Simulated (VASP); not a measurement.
# SiN2 (I-42d) in VASP: single point with r2SCAN

Aim: the single point of SiN2 with r2SCAN.

All numbers are computed with VASP 6.6.1; they aren't measurements. Logs are shortened: lines on timing, memory, paths and dates and some standing lists are left out, and cuts for length are marked.

## Step 1: The cell of the first run

It takes space group I-42d (No. 122, tetragonal). Conventional cell: a = 5.073 Å, b = 5.073 Å, c = 7.501 Å, α = 90.00°, β = 90.00°, γ = 90.00°. Within 2.2 Å of Si (site symmetry -4) lie 4 N at 1.65 Å. Within 2.2 Å of N (site symmetry 2) lie 2 Si at 1.65 Å.

## Step 2: Single point, r2SCAN

File POSCAR:

```
SiN2
1.0
   -2.5364466499      2.5364466499      3.7506890335
    2.5364466499     -2.5364466499      3.7506890335
    2.5364466499      2.5364466499     -3.7506890335
Si N
2 4
Direct
    0.0000000000      0.0000000000      0.0000000000
    0.7500000000      0.2500000000      0.5000000000
    0.3750000000      0.2224564639      0.3474564639
    0.9724564639      0.6250000000      0.8474564639
    0.7775435361      0.1250000000      0.1525435361
    0.8750000000      0.0275435361      0.6525435361
```

File INCAR.step1:

```
SYSTEM = SiN2
ALGO = Normal
EDIFF = 1E-4
ENCUT = 520
GGA = PE
ISMEAR = 0
LASPH = .TRUE.
LCHARG = .FALSE.
LREAL = .FALSE.
LWAVE = .TRUE.
NBANDS = 23
NELM = 100
PREC = Accurate
SIGMA = 0.1
```

File INCAR.step2:

```
SYSTEM = SiN2
ALGO = Normal
EDIFF = 1E-7
ENCUT = 520
ISIF = 2
ISMEAR = 0
ISTART = 1
LASPH = .TRUE.
LCHARG = .TRUE.
LELF = .TRUE.
LMIXTAU = .TRUE.
LREAL = .FALSE.
LVHAR = .TRUE.
LWAVE = .FALSE.
METAGGA = R2SCAN
NBANDS = 23
NELM = 100
PREC = Accurate
SIGMA = 0.1
```

File KPOINTS:

```
k-points
0
G
  6 6 6
  0 0 0
```

Potentials or basis: VASP PAW PBE potentials, release 64 (Si, N).

Command:

```
> cat potpaw_PBE.64/Si/POTCAR potpaw_PBE.64/N/POTCAR > POTCAR
> cp INCAR.step1 INCAR
> mpirun -np 1 vasp_std > vasp.out
> cp INCAR.step2 INCAR
> mpirun -np 1 vasp_std > vasp.out
```

OUTCAR:

```text
SYSTEM = SiN2
   EDIFF = 1E-7
   ENCUT = 520
   ISIF = 2
   ISMEAR = 0
   ISTART = 1
   LASPH = .TRUE.
   LREAL = .FALSE.
   METAGGA = R2SCAN
   NELM = 100
   PREC = Accurate

 ion  position               nearest neighbor table
   1  0.000  0.000  0.000-   3 1.65   4 1.65   5 1.65   6 1.65
   2  0.750  0.250  0.500-   3 1.65   4 1.65   5 1.65   6 1.65
   3  0.375  0.222  0.347-   1 1.65   2 1.65
   4  0.972  0.625  0.847-   1 1.65   2 1.65
   5  0.778  0.125  0.153-   1 1.65   2 1.65
   6  0.875  0.028  0.653-   1 1.65   2 1.65

  LATTYP: Found a body centered tetragonal cell.
 ALAT       =     5.0728932998
 C/A-ratio  =     1.4787178881

  Lattice vectors:

 A1 = (  -2.5364466499,   2.5364466499,   3.7506890335)
 A2 = (   2.5364466499,  -2.5364466499,   3.7506890335)
 A3 = (   2.5364466499,   2.5364466499,  -3.7506890335)

Analysis of symmetry for initial positions (statically):
=====================================================================
 Subroutine PRICEL returns:
 Original cell was already a primitive cell.

 Routine SETGRP: Setting up the symmetry group for a
 body centered tetragonal supercell.

 Subroutine GETGRP returns: Found  8 space group operations
 (whereof  4 operations were pure point group operations)
 out of a pool of 16 trial point group operations.

The static configuration has the point symmetry S_4 .
 The point group associated with its full space group is D_2d.

Analysis of symmetry for dynamics (positions and initial velocities):
=====================================================================
 Subroutine PRICEL returns:
 Original cell was already a primitive cell.

 Routine SETGRP: Setting up the symmetry group for a
 body centered tetragonal supercell.

 Subroutine GETGRP returns: Found  8 space group operations
 (whereof  4 operations were pure point group operations)
 out of a pool of 16 trial point group operations.

The dynamic configuration has the point symmetry S_4 .
 The point group associated with its full space group is D_2d.

 Subroutine INISYM returns: Found  8 space group operations
 (whereof  4 operations are pure point group operations),
 and found     1 'primitive' translations

----------------------------------------------------------------------------------------

                                     Primitive cell

  volume of cell :      96.5212

  direct lattice vectors                    reciprocal lattice vectors
    -2.536446650  2.536446650  3.750689034     0.000000000  0.197126165  0.133308839
     2.536446650 -2.536446650  3.750689034     0.197126165  0.000000000  0.133308839
     2.536446650  2.536446650 -3.750689034     0.197126165  0.197126165  0.000000000

  length of vectors
     5.189873933  5.189873933  5.189873933     0.237970526  0.237970526  0.278778496

  position of ions in fractional coordinates (direct lattice)
     0.000000000  0.000000000  0.000000000
     0.750000000  0.250000000  0.500000000
     0.375000000  0.222456464  0.347456464
     0.972456464  0.625000000  0.847456464
     0.777543536  0.125000000  0.152543536
     0.875000000  0.027543536  0.652543536

  ion indices of the primitive-cell ions
   primitive index   ion index
                 1           1
                 2           2
                 3           3
                 4           4
                 5           5
                 6           6

----------------------------------------------------------------------------------------

 KPOINTS: k-points

Automatic generation of k-mesh.
 Grid dimensions read from file:
 generate k-points for:    6    6    6

 Generating k-lattice:

  Cartesian coordinates                     Fractional coordinates (reciprocal lattice)
     0.000000000  0.032854361  0.022218140     0.166666667  0.000000000 -0.000000000
     0.032854361  0.000000000  0.022218140     0.000000000  0.166666667 -0.000000000
     0.032854361  0.032854361  0.000000000     0.000000000  0.000000000  0.166666667

  Length of vectors
     0.039661754  0.039661754  0.046463083

  Shift w.r.t. Gamma in fractional coordinates (k-lattice)
     0.000000000  0.000000000  0.000000000

 Subroutine IBZKPT returns following result:
 ===========================================

 Found     30 irreducible k-points:

 Following reciprocal coordinates:
            Coordinates               Weight
  0.000000  0.000000  0.000000      1.000000
  0.166667  0.000000 -0.000000      8.000000
  0.333333  0.000000  0.000000      8.000000
  0.500000  0.000000  0.000000      4.000000
  0.166667  0.166667 -0.000000      8.000000
  0.333333  0.166667 -0.000000     16.000000
[... 16 lines left out ...]
 -0.333333 -0.333333  0.166667      8.000000
 -0.166667 -0.333333  0.166667      8.000000
 [... further k-points ...]
   k-points           NKPTS =     30   k-points in BZ     NKDIM =     30   number of bands    NBANDS=     23
   number of dos      NEDOS =    301   number of ions     NIONS =      6
   total plane-waves  NPLWV =  64000
   dimension x,y,z NGX =    40 NGY =   40 NGZ =   40
   dimension x,y,z NGXF=    80 NGYF=   80 NGZF=   80
   ions per type =               2   4
   NGX,Y,Z   is equivalent  to a cutoff of  12.81, 12.81, 12.81 a.u.
   NGXF,Y,Z  is equivalent  to a cutoff of  25.63, 25.63, 25.63 a.u.
 SYSTEM =  SiN2
   PREC   = accura    normal or accurate (medium, high low for compatibility)
   ISTART =      1    job   : 0-new  1-cont  2-samecut
   ICHARG =      0    charge: 1-file 2-atom 10-const
   ISPIN  =      1    spin polarized calculation?
   LNONCOLLINEAR =      F non collinear calculations
   LSORBIT =      F    spin-orbit coupling
   LASPH  =      T    aspherical Exc in radial PAW
   ENCUT  =  520.0 eV  38.22 Ry    6.18 a.u.   9.65  9.65  9.65*2*pi/ulx,y,z
   NELM   =    100;   NELMIN=  2; NELMDL=  0     # of ELM steps
   EDIFF  = 0.1E-06   stopping-criterion for ELM
   LREAL  =      F    real-space projection
   EDIFFG = 0.1E-05   stopping-criterion for IOM
   NSW    =      0    number of steps for IOM
   IBRION =     -1    ionic relax: 0-MD 1-quasi-New 2-CG
   NFREE  =      0    steps in history (QN), initial steepest desc. (CG)
   ISIF   =      2    stress and relaxation
   ISYM   =      2    0-nonsym 1-usesym 2-fastsym
   POTIM  = 0.5000    time-step for ionic-motion
   TEBEG  =    0.0;   TEEND  =   0.0 temperature during run
   PSTRESS=    0.0 pullay stress
   NELECT =      28.0000    total number of electrons
   NUPDOWN=      -1.0000    fix difference up-down
   EMIN   =  10.00;   EMAX   =-10.00  energy-range for DOS
   EFERMI =   0.00;   METHOD = LEGACY
   ISMEAR =     0;   SIGMA  =   0.10  broadening in eV -4-tet -1-fermi 0-gaus
   EFERMI_NEDOS =   21; number of points for ismear=-14 and -15
   IALGO  =     38    algorithm
   IMIX   =      4    mixing-type and parameters
     AMIX     =   0.40;   BMIX     =  1.00
     AMIX_MAG =   1.60;   BMIX_MAG =  1.00
  volume/ion in A,a.u.               =      16.09       108.56
  Fermi-wavevector in a.u.,A,eV,Ry     =   1.083727  2.047948 15.979564  1.174465
  Thomas-Fermi vector in A             =   2.219800
   LORBIT       =      0    0 simple, 1 ext, 2 COOP (PROOUT), +10 PAW based schemes
   METAGGA = R2SCAN    functional components
   LHFCALC =     F    Hartree Fock is set to
   AEXX    =    0.0000 exact exchange contribution
   IVDW    =     0    specifies the selected vdW correction
   LEPSILON=     F    determine dielectric tensor
   LRPA    =     F    only Hartree local field effects (RPA)
 non-spin polarized calculation
 Gauss-broadening in eV      SIGMA  =   0.10
  energy-cutoff  :      520.00
  volume of cell :       96.52
 maximum number of plane-waves:      2619
 NGX is ok and might be reduce to    40

 number of electron      28.0000001 magnetization

 Free energy of the ion-electron system (eV)
  ---------------------------------------------------
  ext. energy  EPLUGINS =         0.00000000
  ---------------------------------------------------
  free energy    TOTEN  =       -51.27383374 eV

  energy without entropy =      -51.25431654  energy(sigma->0) =      -51.26407514

 E-fermi :   0.0839     XC(G=0):  -8.6254

 val. band max:        0.0800965979   @ k =  -0.1667   0.1667   0.0000
 cond. band min:       0.1262937241   @ k =   0.3333   0.3333   0.0000
 fundamental gap:      0.0461971262
 Fermi energy:         0.0838792511

 k-point     1 :       0.0000    0.0000    0.0000
  band No.  band energies     occupation
      1     -17.1421      2.00000
      2     -14.1051      2.00000
      3     -14.1051      2.00000
      4     -14.0406      2.00000
      5      -9.2551      2.00000
      6      -5.1940      2.00000
[... 15 lines left out ...]
     22      11.9868      0.00000
     23      11.9868      0.00000

 k-point     2 :       0.1667    0.0000   -0.0000
  band No.  band energies     occupation
      1     -17.0374      2.00000
      2     -14.3538      2.00000
      3     -14.1170      2.00000
      4     -14.0688      2.00000
      5      -8.9342      2.00000
      6      -5.2302      2.00000
[... 15 lines left out ...]
     22      11.6443      0.00000
     23      12.2252      0.00000

 k-point     3 :       0.3333    0.0000    0.0000
  band No.  band energies     occupation
      1     -16.7686      2.00000
      2     -14.9008      2.00000
      3     -14.1356      2.00000
      4     -14.0936      2.00000
      5      -8.2862      2.00000
      6      -5.3459      2.00000
[... 15 lines left out ...]
     22      11.8925      0.00000
     23      12.2378      0.00000

 k-point     4 :       0.5000    0.0000    0.0000
  band No.  band energies     occupation
      1     -16.5730      2.00000
      2     -15.2195      2.00000
      3     -14.1419      2.00000
      4     -14.1081      2.00000
      5      -7.9405      2.00000
      6      -5.4152      2.00000
[... 15 lines left out ...]
     22      11.6741      0.00000
     23      11.9273      0.00000

 k-point     5 :       0.1667    0.1667   -0.0000
  band No.  band energies     occupation
      1     -16.8721      2.00000
      2     -14.6937      2.00000
      3     -14.1425      2.00000
      4     -14.0933      2.00000
      5      -8.4874      2.00000
      6      -5.3770      2.00000
[... 15 lines left out ...]
     22      11.6686      0.00000
     23      12.3324      0.00000

 k-point     6 :       0.3333    0.1667   -0.0000
  band No.  band energies     occupation
      1     -16.5801      2.00000
      2     -15.1897      2.00000
      3     -14.1634      2.00000
      4     -14.1155      2.00000
      5      -7.8810      2.00000
      6      -5.6134      2.00000
[... 15 lines left out ...]
     22      11.5400      0.00000
     23      12.3629      0.00000

 k-point     7 :       0.5000    0.1667    0.0000
  band No.  band energies     occupation
      1     -16.4963      2.00000
      2     -15.3120      2.00000
      3     -14.1625      2.00000
      4     -14.1211      2.00000
      5      -7.7511      2.00000
      6      -5.7278      2.00000
[... 353 lines left out ...]
     22      11.4826      0.00000
     23      12.8366      0.00000

 k-point    21 :      -0.3333    0.5000    0.1667
  band No.  band energies     occupation
      1     -16.2724      2.00000
      2     -15.5895      2.00000
      3     -14.1833      2.00000
      4     -14.1528      2.00000
      5      -7.2576      2.00000
      6      -6.0781      2.00000
[... 15 lines left out ...]
     22      11.5986      0.00000
     23      12.6859      0.00000

 k-point    22 :      -0.1667    0.5000    0.1667
  band No.  band energies     occupation
      1     -16.4981      2.00000
      2     -15.3091      2.00000
      3     -14.1597      2.00000
      4     -14.1360      2.00000
      5      -7.7087      2.00000
      6      -5.6166      2.00000
[... 15 lines left out ...]
     22      11.9165      0.00000
     23      12.1451      0.00000

 k-point    23 :      -0.3333   -0.3333    0.1667
  band No.  band energies     occupation
      1     -16.5056      2.00000
      2     -15.2857      2.00000
      3     -14.1745      2.00000
      4     -14.1460      2.00000
      5      -7.6346      2.00000
      6      -5.7392      2.00000
[... 15 lines left out ...]
     22      11.5657      0.00000
     23      12.8331      0.00000

 k-point    24 :      -0.1667   -0.3333    0.1667
  band No.  band energies     occupation
      1     -16.7740      2.00000
      2     -14.8653      2.00000
      3     -14.1435      2.00000
      4     -14.1326      2.00000
      5      -8.2131      2.00000
      6      -5.3836      2.00000
[... 15 lines left out ...]
     22      11.8704      0.00000
     23      12.4053      0.00000

 [... further k-points ...]

------------------------ aborting loop because EDIFF is reached ----------------------------------------

  FORCE on cell =-STRESS in cart. coord.  units (eV):
  Direction    XX          YY          ZZ          XY          YZ          ZX
  --------------------------------------------------------------------------------------
  -------------------------------------------------------------------------------------
  Total        4.1969149      4.1969149      6.8751360      0.0000000      0.0000000      0.0000000
  in kB       69.6655760     69.6655760    114.1219973      0.0000000      0.0000000      0.0000000
  external PRESSURE =      84.4843831 kB  Pullay stress =       0.0000000 kB

 VOLUME and BASIS-vectors are now :
 -----------------------------------------------------------------------------
  energy-cutoff  :      520.00
  volume of cell :       96.52
      direct lattice vectors                 reciprocal lattice vectors
    -2.536446650  2.536446650  3.750689034     0.000000000  0.197126165  0.133308839
     2.536446650 -2.536446650  3.750689034     0.197126165  0.000000000  0.133308839
     2.536446650  2.536446650 -3.750689034     0.197126165  0.197126165  0.000000000

 POSITION                                       TOTAL-FORCE (eV/Angst)
 -----------------------------------------------------------------------------------
      0.00000      0.00000      0.00000         0.000000     -0.000000      0.000000
      0.00000      2.53645      1.87534         0.000000     -0.000000     -0.000000
      0.49439      1.26822      0.93767         0.029856     -0.000000     -0.000000
      1.26822      3.03083      2.81302         0.000000      0.029856     -0.000000
     -1.26822      2.04206      2.81302         0.000000     -0.029856     -0.000000
     -0.49439      3.80467      0.93767        -0.029856     -0.000000     -0.000000
 -----------------------------------------------------------------------------------
    total drift:                               -0.000007     -0.000007     -0.000002

  FREE ENERGIE OF THE ION-ELECTRON SYSTEM (eV)
  ---------------------------------------------------
  free  energy   TOTEN  =       -51.2738337414 eV

  energy  without entropy=      -51.2543165396  energy(sigma->0) =      -51.26407514
```

Run time: 9 min. Hardware: 1 thread of Intel Xeon 8259CL, shared host; peak memory 0.27 GiB.

Results:

- Free energy: -51.2738 eV
- Pressure: 8.4 GPa
- Largest force: 0.030 eV/Å
- Band gap on the k mesh: zero (bands 14 and 15 overlap by 0.18 eV)

Forces in eV/Å, atoms in the order of the input:
```
Si   0.000  0.000  0.000
Si   0.000  0.000  0.000
N    0.030  0.000  0.000
N    0.000  0.030  0.000
N    0.000 -0.030  0.000
N   -0.030  0.000  0.000
```

Caveat: the cell stands under pressure; the PAW data sets were made with another functional, which shifts forces and pressure a little.

The gap in the log of VASP goes by the Fermi energy; the results here count the filled bands.